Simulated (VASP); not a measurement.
# Zn in VASP: single point with PBE

Aim: the single point of Zn with PBE.

All numbers are computed with VASP 6.6.1; they aren't measurements. Logs are shortened: lines on timing, memory, paths and dates and some standing lists are left out, and cuts for length are marked.

## 1. The cell of the first run

The cell holds a sublattice, 1 atom: a = 3.926 Å, b = 3.926 Å, c = 7.137 Å, α = 90.00°, β = 90.00°, γ = 90.00°.

## 2. Single point, PBE

Input file INCAR:

```
SYSTEM = Zn
PREC = Accurate
ENCUT = 400
EDIFF = 1E-6
ISMEAR = 0
SIGMA = 0.1
LREAL = .False.
LASPH = .True.
NELM = 120
ALGO = Normal
ISIF = 2
LWAVE = .False.
LCHARG = .False.
GGA = PE
NBANDS = 12
GGA_COMPAT = .False.
```

Input file KPOINTS:

```
Automatic mesh
0
Gamma
  10 10 6
  0 0 0
```

Input file POSCAR:

```
Zn
1.0
    3.9256593000      0.0000000000      0.0000000000
    0.0000000000      3.9256593000      0.0000000000
    0.0000000000      0.0000000000      7.1371338800
Zn
1
Direct
    0.5000000000      0.5000000000      0.0000000000
```

Potentials or basis: VASP PAW PBE potentials, release 64 (Zn).

Command:

```bash
cat potpaw_PBE.64/Zn/POTCAR > POTCAR
mpirun -np 1 vasp_std > vasp.out
```

OUTCAR:

```text
SYSTEM = Zn
   PREC = Accurate
   ENCUT = 400
   EDIFF = 1E-6
   ISMEAR = 0
   LREAL = .False.
   LASPH = .True.
   NELM = 120
   ISIF = 2
   GGA = PE

 ion  position               nearest neighbor table
   1  0.500  0.500  0.000-

  LATTYP: Found a simple tetragonal cell.
 ALAT       =     3.9256593000
 C/A-ratio  =     1.8180726687

  Lattice vectors:

 A1 = (   3.9256593000,   0.0000000000,   0.0000000000)
 A2 = (   0.0000000000,   3.9256593000,   0.0000000000)
 A3 = (   0.0000000000,   0.0000000000,   7.1371338800)

Analysis of symmetry for initial positions (statically):
=====================================================================
 Subroutine PRICEL returns:
 Original cell was already a primitive cell.

 Routine SETGRP: Setting up the symmetry group for a
 simple tetragonal supercell.

 Subroutine GETGRP returns: Found 16 space group operations
 (whereof 16 operations were pure point group operations)
 out of a pool of 16 trial point group operations.

The static configuration has the point symmetry D_4h.

Analysis of symmetry for dynamics (positions and initial velocities):
=====================================================================
 Subroutine PRICEL returns:
 Original cell was already a primitive cell.

 Routine SETGRP: Setting up the symmetry group for a
 simple tetragonal supercell.

 Subroutine GETGRP returns: Found 16 space group operations
 (whereof 16 operations were pure point group operations)
 out of a pool of 16 trial point group operations.

The dynamic configuration has the point symmetry D_4h.

 Subroutine INISYM returns: Found 16 space group operations
 (whereof 16 operations are pure point group operations),
 and found     1 'primitive' translations

----------------------------------------------------------------------------------------

                                     Primitive cell

  volume of cell :     109.9889

  direct lattice vectors                    reciprocal lattice vectors
     3.925659300  0.000000000  0.000000000     0.254734281  0.000000000  0.000000000
     0.000000000  3.925659300  0.000000000     0.000000000  0.254734281  0.000000000
     0.000000000  0.000000000  7.137133880     0.000000000  0.000000000  0.140112266

  length of vectors
     3.925659300  3.925659300  7.137133880     0.254734281  0.254734281  0.140112266

  position of ions in fractional coordinates (direct lattice)
     0.500000000  0.500000000  0.000000000

  ion indices of the primitive-cell ions
   primitive index   ion index
                 1           1

----------------------------------------------------------------------------------------

 KPOINTS: Automatic mesh

Automatic generation of k-mesh.
 Grid dimensions read from file:
 generate k-points for:   10   10    6

 Generating k-lattice:

  Cartesian coordinates                     Fractional coordinates (reciprocal lattice)
     0.025473428  0.000000000  0.000000000     0.100000000  0.000000000  0.000000000
     0.000000000  0.025473428  0.000000000     0.000000000  0.100000000  0.000000000
     0.000000000  0.000000000  0.023352044     0.000000000  0.000000000  0.166666667

  Length of vectors
     0.025473428  0.025473428  0.023352044

  Shift w.r.t. Gamma in fractional coordinates (k-lattice)
     0.000000000  0.000000000  0.000000000

 Subroutine IBZKPT returns following result:
 ===========================================

 Found     84 irreducible k-points:

 Following reciprocal coordinates:
            Coordinates               Weight
  0.000000  0.000000  0.000000      1.000000
  0.100000  0.000000  0.000000      4.000000
  0.200000  0.000000  0.000000      4.000000
  0.300000  0.000000  0.000000      4.000000
  0.400000  0.000000  0.000000      4.000000
  0.500000  0.000000  0.000000      2.000000
[... 16 lines left out ...]
  0.100000  0.000000  0.166667      8.000000
  0.200000  0.000000  0.166667      8.000000
 [... further k-points ...]
   k-points           NKPTS =     84   k-points in BZ     NKDIM =     84   number of bands    NBANDS=     12
   number of dos      NEDOS =    301   number of ions     NIONS =      1
   total plane-waves  NPLWV =  37632
   dimension x,y,z NGX =    28 NGY =   28 NGZ =   48
   dimension x,y,z NGXF=    56 NGYF=   56 NGZF=   96
   ions per type =               1
   NGX,Y,Z   is equivalent  to a cutoff of  11.86, 11.86, 11.18 a.u.
   NGXF,Y,Z  is equivalent  to a cutoff of  23.72, 23.72, 22.36 a.u.
 SYSTEM =  Zn
   PREC   = accura    normal or accurate (medium, high low for compatibility)
   ISTART =      0    job   : 0-new  1-cont  2-samecut
   ICHARG =      2    charge: 1-file 2-atom 10-const
   ISPIN  =      1    spin polarized calculation?
   LNONCOLLINEAR =      F non collinear calculations
   LSORBIT =      F    spin-orbit coupling
   LASPH  =      T    aspherical Exc in radial PAW
   ENCUT  =  400.0 eV  29.40 Ry    5.42 a.u.   6.40  6.40 11.64*2*pi/ulx,y,z
   NELM   =    120;   NELMIN=  2; NELMDL= -5     # of ELM steps
   EDIFF  = 0.1E-05   stopping-criterion for ELM
   LREAL  =      F    real-space projection
   EDIFFG = 0.1E-04   stopping-criterion for IOM
   NSW    =      0    number of steps for IOM
   IBRION =     -1    ionic relax: 0-MD 1-quasi-New 2-CG
   NFREE  =      0    steps in history (QN), initial steepest desc. (CG)
   ISIF   =      2    stress and relaxation
   ISYM   =      2    0-nonsym 1-usesym 2-fastsym
   POTIM  = 0.5000    time-step for ionic-motion
   TEBEG  =    0.0;   TEEND  =   0.0 temperature during run
   PSTRESS=    0.0 pullay stress
   NELECT =      12.0000    total number of electrons
   NUPDOWN=      -1.0000    fix difference up-down
   EMIN   =  10.00;   EMAX   =-10.00  energy-range for DOS
   EFERMI =   0.00;   METHOD = LEGACY
   ISMEAR =     0;   SIGMA  =   0.10  broadening in eV -4-tet -1-fermi 0-gaus
   EFERMI_NEDOS =   21; number of points for ismear=-14 and -15
   IALGO  =     38    algorithm
   IMIX   =      4    mixing-type and parameters
     AMIX     =   0.40;   BMIX     =  1.00
     AMIX_MAG =   1.60;   BMIX_MAG =  1.00
  volume/ion in A,a.u.               =     109.99       742.24
  Fermi-wavevector in a.u.,A,eV,Ry     =   0.782262  1.478261  8.325865  0.611934
  Thomas-Fermi vector in A             =   1.885949
   LORBIT       =      0    0 simple, 1 ext, 2 COOP (PROOUT), +10 PAW based schemes
   GGA     = PE    functional components
   LHFCALC =     F    Hartree Fock is set to
   AEXX    =    0.0000 exact exchange contribution
   IVDW    =     0    specifies the selected vdW correction
   LEPSILON=     F    determine dielectric tensor
   LRPA    =     F    only Hartree local field effects (RPA)
 non-spin polarized calculation
 Gauss-broadening in eV      SIGMA  =   0.10
  energy-cutoff  :      400.00
  volume of cell :      109.99
 maximum number of plane-waves:      2023
 NGX is ok and might be reduce to    28
   NGX = 13   NGY = 13   NGZ = 23

 number of electron      11.9999967 magnetization

 Free energy of the ion-electron system (eV)
  ---------------------------------------------------
  ext. energy  EPLUGINS =         0.00000000
  ---------------------------------------------------
  free energy    TOTEN  =        -0.08716226 eV

  energy without entropy =       -0.08716226  energy(sigma->0) =       -0.08716226

 E-fermi :  -3.2621     XC(G=0):  -3.8090

 val. band max:       -3.6693357721   @ k =   0.5000   0.5000   0.5000
 cond. band min:      -1.8006532753   @ k =   0.5000   0.0000   0.0000
 fundamental gap:      1.8686824968
 Fermi energy:        -3.2620971281

 k-point     1 :       0.0000    0.0000    0.0000
  band No.  band energies     occupation
      1      -9.2084      2.00000
      2      -9.1858      2.00000
      3      -9.1447      2.00000
      4      -9.1447      2.00000
      5      -9.1247      2.00000
      6      -6.1482      2.00000
      7      -0.9094      0.00000
      8       0.7140      0.00000
      9       3.2249      0.00000
     10       3.2249      0.00000
     11       5.6114      0.00000
     12       6.1535      0.00000

 k-point     2 :       0.1000    0.0000    0.0000
  band No.  band energies     occupation
      1      -9.2041      2.00000
      2      -9.1828      2.00000
      3      -9.1476      2.00000
      4      -9.1444      2.00000
      5      -9.1271      2.00000
      6      -6.0688      2.00000
      7      -0.8219      0.00000
      8       0.7951      0.00000
      9       2.3317      0.00000
     10       3.2971      0.00000
     11       5.9092      0.00000
     12       6.8519      0.00000

 k-point     3 :       0.2000    0.0000    0.0000
  band No.  band energies     occupation
      1      -9.1970      2.00000
      2      -9.1708      2.00000
      3      -9.1550      2.00000
      4      -9.1437      2.00000
      5      -9.1329      2.00000
      6      -5.8364      2.00000
      7      -0.5670      0.00000
      8       0.7148      0.00000
      9       1.2785      0.00000
     10       3.5009      0.00000
     11       5.8217      0.00000
     12       6.2049      0.00000

 k-point     4 :       0.3000    0.0000    0.0000
  band No.  band energies     occupation
      1      -9.1929      2.00000
      2      -9.1644      2.00000
      3      -9.1520      2.00000
      4      -9.1429      2.00000
      5      -9.1401      2.00000
      6      -5.4784      2.00000
      7      -0.4532      0.00000
      8      -0.1757      0.00000
      9       1.6362      0.00000
     10       3.7918      0.00000
     11       4.6155      0.00000
     12       5.4960      0.00000

 k-point     5 :       0.4000    0.0000    0.0000
  band No.  band energies     occupation
      1      -9.1908      2.00000
      2      -9.1719      2.00000
      3      -9.1460      2.00000
      4      -9.1423      2.00000
      5      -9.1363      2.00000
      6      -5.0843      2.00000
      7      -1.4105      0.00000
      8       0.2601      0.00000
      9       2.2862      0.00000
     10       3.6538      0.00000
     11       4.0737      0.00000
     12       4.2638      0.00000
[... 228 lines left out ...]
      1      -9.1836      2.00000
      2      -9.1700      2.00000
      3      -9.1700      2.00000
      4      -9.1422      2.00000
      5      -9.0966      2.00000
      6      -3.6817      2.00000
      7      -0.5105      0.00000
      8      -0.5105      0.00000
      9       1.7131      0.00000
     10       2.6686      0.00000
     11       5.1595      0.00000
     12       5.1757      0.00000

 k-point    22 :       0.0000    0.0000    0.1667
  band No.  band energies     occupation
      1      -9.2083      2.00000
      2      -9.1858      2.00000
      3      -9.1446      2.00000
      4      -9.1446      2.00000
      5      -9.1247      2.00000
      6      -6.1420      2.00000
      7      -1.1217      0.00000
      8       1.1413      0.00000
      9       3.2294      0.00000
     10       3.2294      0.00000
     11       5.5709      0.00000
     12       6.1737      0.00000

 k-point    23 :       0.1000    0.0000    0.1667
  band No.  band energies     occupation
      1      -9.2040      2.00000
      2      -9.1827      2.00000
      3      -9.1475      2.00000
      4      -9.1444      2.00000
      5      -9.1270      2.00000
      6      -6.0626      2.00000
      7      -1.0325      0.00000
      8       1.2140      0.00000
      9       2.3429      0.00000
     10       3.3015      0.00000
     11       5.8572      0.00000
     12       6.2584      0.00000

 k-point    24 :       0.2000    0.0000    0.1667
  band No.  band energies     occupation
      1      -9.1969      2.00000
      2      -9.1708      2.00000
      3      -9.1551      2.00000
      4      -9.1437      2.00000
      5      -9.1330      2.00000
      6      -5.8305      2.00000
      7      -0.7718      0.00000
      8       0.8081      0.00000
      9       1.6057      0.00000
     10       3.5051      0.00000
     11       5.4682      0.00000
     12       6.2052      0.00000

 [... further k-points ...]

------------------------ aborting loop because EDIFF is reached ----------------------------------------

  FORCE on cell =-STRESS in cart. coord.  units (eV):
  Direction    XX          YY          ZZ          XY          YZ          ZX
  --------------------------------------------------------------------------------------
  -------------------------------------------------------------------------------------
  Total       -0.2607101     -0.2607101     -0.0818995      0.0000000      0.0000000      0.0000000
  in kB       -3.7976892     -3.7976892     -1.1930062      0.0000000      0.0000000      0.0000000
  external PRESSURE =      -2.9294615 kB  Pullay stress =       0.0000000 kB

 VOLUME and BASIS-vectors are now :
 -----------------------------------------------------------------------------
  energy-cutoff  :      400.00
  volume of cell :      109.99
      direct lattice vectors                 reciprocal lattice vectors
     3.925659300  0.000000000  0.000000000     0.254734281  0.000000000  0.000000000
     0.000000000  3.925659300  0.000000000     0.000000000  0.254734281  0.000000000
     0.000000000  0.000000000  7.137133880     0.000000000  0.000000000  0.140112266

 POSITION                                       TOTAL-FORCE (eV/Angst)
 -----------------------------------------------------------------------------------
      1.96283      1.96283      0.00000         0.000000      0.000000      0.000000
 -----------------------------------------------------------------------------------
    total drift:                                0.000000      0.000000     -0.000000

  FREE ENERGIE OF THE ION-ELECTRON SYSTEM (eV)
  ---------------------------------------------------
  free  energy   TOTEN  =        -0.0871622646 eV

  energy  without entropy=       -0.0871622646  energy(sigma->0) =       -0.08716226
```

Run time: 44 s. Hardware: 1 thread of Intel Xeon 8259CL, shared host; peak memory 0.22 GiB.

Results:

```yaml
Free_energy: -0.0872 eV
Pressure: -0.3 GPa
Band_gap_on_the_k_mesh: 1.87 eV (least direct gap 3.08 eV)
```

Levels at points of the mesh, in eV from the valence-band top:
| k point | band 2 | band 3 | band 4 | band 5 | band 6 | band 7 | band 8 | band 9 | band 10 | band 11 |
| --- | --- | --- | --- | --- | --- | --- | --- | --- | --- | --- |
| (0.00, 0.00, 0.00) | -5.52 | -5.48 | -5.48 | -5.46 | -2.48 | 2.76 | 4.38 | 6.89 | 6.89 | 9.28 |
| (0.50, 0.00, 0.00) | -5.51 | -5.48 | -5.47 | -5.46 | -1.22 | 1.87 | 4.16 | 6.62 | 6.92 | 7.07 |
| (0.50, 0.50, 0.00) | -5.50 | -5.50 | -5.47 | -5.43 | -0.01 | 3.16 | 3.16 | 5.38 | 6.34 | 8.83 |
| (0.00, 0.00, 0.50) | -5.52 | -5.48 | -5.48 | -5.46 | -2.45 | 2.14 | 6.63 | 6.91 | 6.91 | 7.37 |
| (0.50, 0.00, 0.50) | -5.51 | -5.48 | -5.47 | -5.46 | -1.20 | 1.92 | 3.74 | 5.67 | 7.88 | 8.55 |
| (0.50, 0.50, 0.50) | -5.50 | -5.50 | -5.47 | -5.43 | 0.00 | 3.19 | 3.19 | 5.12 | 6.52 | 7.77 |
